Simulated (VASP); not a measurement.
# MoSe (F-43m) in VASP: a series of runs

MoSe is run at these levels: PBEsol; tasks: single point.

Everything below comes from runs of VASP 6.6.1. Logs are shortened: lines on timing, memory, paths and dates and some standing lists are left out, and cuts for length are marked.

## (1) The cell of the first run

It takes space group F-43m (No. 216, cubic). The conventional cell has a = 5.927 Å, b = 5.927 Å, c = 5.927 Å, α = 90.00°, β = 90.00°, γ = 90.00°. Within 3.4 Å of Mo (site symmetry -43m) lie 4 Se at 2.57 Å. Within 3.4 Å of Se (site symmetry -43m) lie 4 Mo at 2.57 Å.

## (2) Single point, PBEsol, collinear spin

The input, INCAR:

```
SYSTEM = MoSe
ALGO = Normal
EDIFF = 1E-6
ENCUT = 500
GGA = PS
GGA_COMPAT = .False.
ISIF = 2
ISMEAR = 0
ISPIN = 2
LASPH = .True.
LCHARG = .False.
LMAXMIX = 4
LORBIT = 11
LREAL = .False.
LWAVE = .False.
MAGMOM = 3.5 0
NBANDS = 21
NELM = 200
PREC = Accurate
SIGMA = 0.1
```

The input, KPOINTS:

```
k-points
0
Gamma
  14 14 14
  0 0 0
```

The input, POSCAR:

```
MoSe
1.0
    0.0000000000      2.9636343132      2.9636343132
    2.9636343132      0.0000000000      2.9636343132
    2.9636343132      2.9636343132      0.0000000000
Mo Se
1 1
Direct
    0.0000000000      0.0000000000      0.0000000000
    0.2500000000      0.2500000000      0.2500000000
```

Potentials or basis: VASP PAW PBE potentials, release 64 (Mo_sv, Se).

On the command line:

```
$ cat potpaw_PBE.64/Mo_sv/POTCAR potpaw_PBE.64/Se/POTCAR > POTCAR
$ mpirun -np 1 vasp_std > vasp.out
```

OUTCAR:

```text
SYSTEM = MoSe
   EDIFF = 1E-6
   ENCUT = 500
   GGA = PS
   ISIF = 2
   ISMEAR = 0
   ISPIN = 2
   LASPH = .True.
   LORBIT = 11
   LREAL = .False.
   NELM = 200
   PREC = Accurate

 ion  position               nearest neighbor table
   1  0.000  0.000  0.000-   2 2.57   2 2.57   2 2.57   2 2.57
   2  0.250  0.250  0.250-   1 2.57   1 2.57   1 2.57   1 2.57

  LATTYP: Found a face centered cubic cell.
 ALAT       =     5.9272686264

  Lattice vectors:

 A1 = (   0.0000000000,   2.9636343132,   2.9636343132)
 A2 = (   2.9636343132,   0.0000000000,   2.9636343132)
 A3 = (   2.9636343132,   2.9636343132,   0.0000000000)

Analysis of symmetry for initial positions (statically):
=====================================================================
 Subroutine PRICEL returns:
 Original cell was already a primitive cell.

 Routine SETGRP: Setting up the symmetry group for a
 face centered cubic supercell.

 Subroutine GETGRP returns: Found 24 space group operations
 (whereof 24 operations were pure point group operations)
 out of a pool of 48 trial point group operations.

The static configuration has the point symmetry T_d .

Analysis of symmetry for dynamics (positions and initial velocities):
=====================================================================
 Subroutine PRICEL returns:
 Original cell was already a primitive cell.

 Routine SETGRP: Setting up the symmetry group for a
 face centered cubic supercell.

 Subroutine GETGRP returns: Found 24 space group operations
 (whereof 24 operations were pure point group operations)
 out of a pool of 48 trial point group operations.

The dynamic configuration has the point symmetry T_d .

Analysis of structural, dynamic, and magnetic symmetry:
=====================================================================
 Subroutine PRICEL returns:
 Original cell was already a primitive cell.

 Routine SETGRP: Setting up the symmetry group for a
 face centered cubic supercell.

 Subroutine GETGRP returns: Found 24 space group operations
 (whereof 24 operations were pure point group operations)
 out of a pool of 48 trial point group operations.

The overall configuration has the point symmetry T_d .

 Subroutine INISYM returns: Found 24 space group operations
 (whereof 24 operations are pure point group operations),
 and found     1 'primitive' translations

----------------------------------------------------------------------------------------

                                     Primitive cell

  volume of cell :      52.0600

  direct lattice vectors                    reciprocal lattice vectors
     0.000000000  2.963634313  2.963634313    -0.168711773  0.168711773  0.168711773
     2.963634313  0.000000000  2.963634313     0.168711773 -0.168711773  0.168711773
     2.963634313  2.963634313  0.000000000     0.168711773  0.168711773 -0.168711773

  length of vectors
     4.191211840  4.191211840  4.191211840     0.292217363  0.292217363  0.292217363

  position of ions in fractional coordinates (direct lattice)
     0.000000000  0.000000000  0.000000000
     0.250000000  0.250000000  0.250000000

  ion indices of the primitive-cell ions
   primitive index   ion index
                 1           1
                 2           2

----------------------------------------------------------------------------------------

 KPOINTS: k-points

Automatic generation of k-mesh.
 Grid dimensions read from file:
 generate k-points for:   14   14   14

 Generating k-lattice:

  Cartesian coordinates                     Fractional coordinates (reciprocal lattice)
    -0.012050841  0.012050841  0.012050841     0.071428571  0.000000000  0.000000000
     0.012050841 -0.012050841  0.012050841     0.000000000  0.071428571  0.000000000
     0.012050841  0.012050841 -0.012050841     0.000000000  0.000000000  0.071428571

  Length of vectors
     0.020872669  0.020872669  0.020872669

  Shift w.r.t. Gamma in fractional coordinates (k-lattice)
     0.000000000  0.000000000  0.000000000

 Subroutine IBZKPT returns following result:
 ===========================================

 Found    104 irreducible k-points:

 Following reciprocal coordinates:
            Coordinates               Weight
  0.000000  0.000000  0.000000      1.000000
  0.071429  0.000000  0.000000      8.000000
  0.142857  0.000000  0.000000      8.000000
  0.214286  0.000000  0.000000      8.000000
  0.285714  0.000000  0.000000      8.000000
  0.357143  0.000000  0.000000      8.000000
[... 16 lines left out ...]
  0.214286  0.142857  0.000000     24.000000
  0.285714  0.142857  0.000000     24.000000
 [... further k-points ...]
   k-points           NKPTS =    104   k-points in BZ     NKDIM =    104   number of bands    NBANDS=     21
   number of dos      NEDOS =    301   number of ions     NIONS =      2
   total plane-waves  NPLWV =  32768
   dimension x,y,z NGX =    32 NGY =   32 NGZ =   32
   dimension x,y,z NGXF=    64 NGYF=   64 NGZF=   64
   ions per type =               1   1
   NGX,Y,Z   is equivalent  to a cutoff of  12.69, 12.69, 12.69 a.u.
   NGXF,Y,Z  is equivalent  to a cutoff of  25.39, 25.39, 25.39 a.u.
 SYSTEM =  MoSe
   PREC   = accura    normal or accurate (medium, high low for compatibility)
   ISTART =      0    job   : 0-new  1-cont  2-samecut
   ICHARG =      2    charge: 1-file 2-atom 10-const
   ISPIN  =      2    spin polarized calculation?
   LNONCOLLINEAR =      F non collinear calculations
   LSORBIT =      F    spin-orbit coupling
   LASPH  =      T    aspherical Exc in radial PAW
   ENCUT  =  500.0 eV  36.75 Ry    6.06 a.u.   7.64  7.64  7.64*2*pi/ulx,y,z
   NELM   =    200;   NELMIN=  2; NELMDL= -5     # of ELM steps
   EDIFF  = 0.1E-05   stopping-criterion for ELM
   LREAL  =      F    real-space projection
   EDIFFG = 0.1E-04   stopping-criterion for IOM
   NSW    =      0    number of steps for IOM
   IBRION =     -1    ionic relax: 0-MD 1-quasi-New 2-CG
   NFREE  =      0    steps in history (QN), initial steepest desc. (CG)
   ISIF   =      2    stress and relaxation
   ISYM   =      2    0-nonsym 1-usesym 2-fastsym
   POTIM  = 0.5000    time-step for ionic-motion
   TEBEG  =    0.0;   TEEND  =   0.0 temperature during run
   PSTRESS=    0.0 pullay stress
   NELECT =      20.0000    total number of electrons
   NUPDOWN=      -1.0000    fix difference up-down
   EMIN   =  10.00;   EMAX   =-10.00  energy-range for DOS
   EFERMI =   0.00;   METHOD = LEGACY
   ISMEAR =     0;   SIGMA  =   0.10  broadening in eV -4-tet -1-fermi 0-gaus
   EFERMI_NEDOS =   21; number of points for ismear=-14 and -15
   IALGO  =     38    algorithm
   IMIX   =      4    mixing-type and parameters
     AMIX     =   0.40;   BMIX     =  1.00
     AMIX_MAG =   1.60;   BMIX_MAG =  1.00
  volume/ion in A,a.u.               =      26.03       175.66
  Fermi-wavevector in a.u.,A,eV,Ry     =   1.190100  2.248963 19.270457  1.416339
  Thomas-Fermi vector in A             =   2.326193
   LORBIT       =     11    0 simple, 1 ext, 2 COOP (PROOUT), +10 PAW based schemes
   GGA     = PS    functional components
   LHFCALC =     F    Hartree Fock is set to
   AEXX    =    0.0000 exact exchange contribution
   IVDW    =     0    specifies the selected vdW correction
   LEPSILON=     F    determine dielectric tensor
   LRPA    =     F    only Hartree local field effects (RPA)
 spin polarized calculation
 Gauss-broadening in eV      SIGMA  =   0.10
  energy-cutoff  :      500.00
  volume of cell :       52.06
 maximum number of plane-waves:      1363
   NGX = 15   NGY = 15   NGZ = 15

 number of electron      20.0000001 magnetization       1.3304282

 Free energy of the ion-electron system (eV)
  ---------------------------------------------------
  ext. energy  EPLUGINS =         0.00000000
  ---------------------------------------------------
  free energy    TOTEN  =       -14.22713430 eV

  energy without entropy =      -14.21564994  energy(sigma->0) =      -14.22139212

 E-fermi :   4.9166     XC(G=0):  -9.8125

 val. band max:        4.9131889435   @ k =   0.0714   0.0000   0.0000
 cond. band min:       4.9215712274   @ k =  -0.4286   0.2857   0.0714
 fundamental gap:      0.0083822839
 Fermi energy:         4.9166132812

 spin component 1

 k-point     1 :       0.0000    0.0000    0.0000
  band No.  band energies     occupation
      1     -56.4314      1.00000
      2     -30.5874      1.00000
      3     -30.5874      1.00000
      4     -30.5874      1.00000
      5      -9.3590      1.00000
      6       0.3413      1.00000
[... 13 lines left out ...]
     20      16.9654      0.00000
     21      16.9654      0.00000

 k-point     2 :       0.0714    0.0000    0.0000
  band No.  band energies     occupation
      1     -56.4313      1.00000
      2     -30.5888      1.00000
      3     -30.5876      1.00000
      4     -30.5876      1.00000
      5      -9.3360      1.00000
      6       0.2782      1.00000
[... 13 lines left out ...]
     20      16.5634      0.00000
     21      17.2728      0.00000

 k-point     3 :       0.1429    0.0000    0.0000
  band No.  band energies     occupation
      1     -56.4311      1.00000
      2     -30.5928      1.00000
      3     -30.5882      1.00000
      4     -30.5882      1.00000
      5      -9.2712      1.00000
      6       0.1235      1.00000
[... 13 lines left out ...]
     20      16.1412      0.00000
     21      18.1182      0.00000
[... 457 lines left out ...]
 k-point    23 :       0.2143    0.1429    0.0000
  band No.  band energies     occupation
      1     -56.4309      1.00000
      2     -30.5967      1.00000
      3     -30.5903      1.00000
      4     -30.5901      1.00000
      5      -9.1710      1.00000
      6      -0.1104      1.00000
[... 13 lines left out ...]
     20      17.5039      0.00000
     21      18.5010      0.00000

 k-point    24 :       0.2857    0.1429    0.0000
  band No.  band energies     occupation
      1     -56.4307      1.00000
      2     -30.6020      1.00000
      3     -30.5913      1.00000
      4     -30.5911      1.00000
      5      -9.0781      1.00000
      6      -0.2229      1.00000
[... 13 lines left out ...]
     20      17.2077      0.00000
     21      19.2355      0.00000

 [... further k-points ...]

 spin component 2

 k-point     1 :       0.0000    0.0000    0.0000
  band No.  band energies     occupation
      1     -55.7059      1.00000
      2     -29.7913      1.00000
      3     -29.7913      1.00000
      4     -29.7913      1.00000
      5      -9.3312      1.00000
      6       0.5873      1.00000
[... 13 lines left out ...]
     20      17.1907      0.00000
     21      17.1907      0.00000

 k-point     2 :       0.0714    0.0000    0.0000
  band No.  band energies     occupation
      1     -55.7058      1.00000
      2     -29.7928      1.00000
      3     -29.7915      1.00000
      4     -29.7915      1.00000
      5      -9.3090      1.00000
      6       0.5201      1.00000
[... 13 lines left out ...]
     20      16.8172      0.00000
     21      17.5109      0.00000

 k-point     3 :       0.1429    0.0000    0.0000
  band No.  band energies     occupation
      1     -55.7056      1.00000
      2     -29.7970      1.00000
      3     -29.7921      1.00000
      4     -29.7921      1.00000
      5      -9.2463      1.00000
      6       0.3544      1.00000
[... 13 lines left out ...]
     20      16.4117      0.00000
     21      18.3573      0.00000
[... 457 lines left out ...]
 k-point    23 :       0.2143    0.1429    0.0000
  band No.  band energies     occupation
      1     -55.7053      1.00000
      2     -29.8012      1.00000
      3     -29.7943      1.00000
      4     -29.7941      1.00000
      5      -9.1495      1.00000
      6       0.1263      1.00000
[... 13 lines left out ...]
     20      17.7464      0.00000
     21      18.7609      0.00000

 k-point    24 :       0.2857    0.1429    0.0000
  band No.  band energies     occupation
      1     -55.7051      1.00000
      2     -29.8067      1.00000
      3     -29.7954      1.00000
      4     -29.7952      1.00000
      5      -9.0597      1.00000
      6       0.0024      1.00000
[... 13 lines left out ...]
     20      17.4905      0.00000
     21      19.5037      0.00000

 [... further k-points ...]

------------------------ aborting loop because EDIFF is reached ----------------------------------------

  FORCE on cell =-STRESS in cart. coord.  units (eV):
  Direction    XX          YY          ZZ          XY          YZ          ZX
  --------------------------------------------------------------------------------------
  -------------------------------------------------------------------------------------
  Total       -4.1685977     -4.1685977     -4.1685977      0.0000000      0.0000000      0.0000000
  in kB     -128.2911584   -128.2911584   -128.2911584      0.0000000      0.0000000      0.0000000
  external PRESSURE =    -128.2911584 kB  Pullay stress =       0.0000000 kB

 VOLUME and BASIS-vectors are now :
 -----------------------------------------------------------------------------
  energy-cutoff  :      500.00
  volume of cell :       52.06
      direct lattice vectors                 reciprocal lattice vectors
     0.000000000  2.963634313  2.963634313    -0.168711773  0.168711773  0.168711773
     2.963634313  0.000000000  2.963634313     0.168711773 -0.168711773  0.168711773
     2.963634313  2.963634313  0.000000000     0.168711773  0.168711773 -0.168711773

 POSITION                                       TOTAL-FORCE (eV/Angst)
 -----------------------------------------------------------------------------------
      0.00000      0.00000      0.00000        -0.000000     -0.000000     -0.000000
      1.48182      1.48182      1.48182         0.000000      0.000000      0.000000
 -----------------------------------------------------------------------------------
    total drift:                               -0.000000     -0.000000      0.000000

  FREE ENERGIE OF THE ION-ELECTRON SYSTEM (eV)
  ---------------------------------------------------
  free  energy   TOTEN  =       -14.2271343043 eV

  energy  without entropy=      -14.2156499380  energy(sigma->0) =      -14.22139212

 total charge

# of ion       s       p       d       tot
------------------------------------------
    1        2.232   6.070   3.933  12.235
    2        1.428   2.334   0.094   3.855
--------------------------------------------------
tot          3.660   8.404   4.026  16.090

 magnetization (x)

# of ion       s       p       d       tot
------------------------------------------
    1        0.027   0.010   1.134   1.171
    2       -0.004  -0.043   0.015  -0.032
--------------------------------------------------
tot          0.023  -0.033   1.149   1.139
```

It took 3.8 min on 1 thread of Oxide Virtual Turin-like, shared host; peak memory 0.28 GiB.

Results:

```yaml
Free_energy: -14.2271 eV
Pressure: -12.8 GPa
Net_moment: 1.33 μB per cell
Site_moments: Mo +1.17; Se -0.03 μB
Valence_electrons_inside_the_program's_atomic_spheres: Mo 12.23; Se 3.85
```

Caveat: the cell stands under tension; the PAW data sets were made with another functional, which shifts forces and pressure a little.

(Continued in part 2 of 2.)
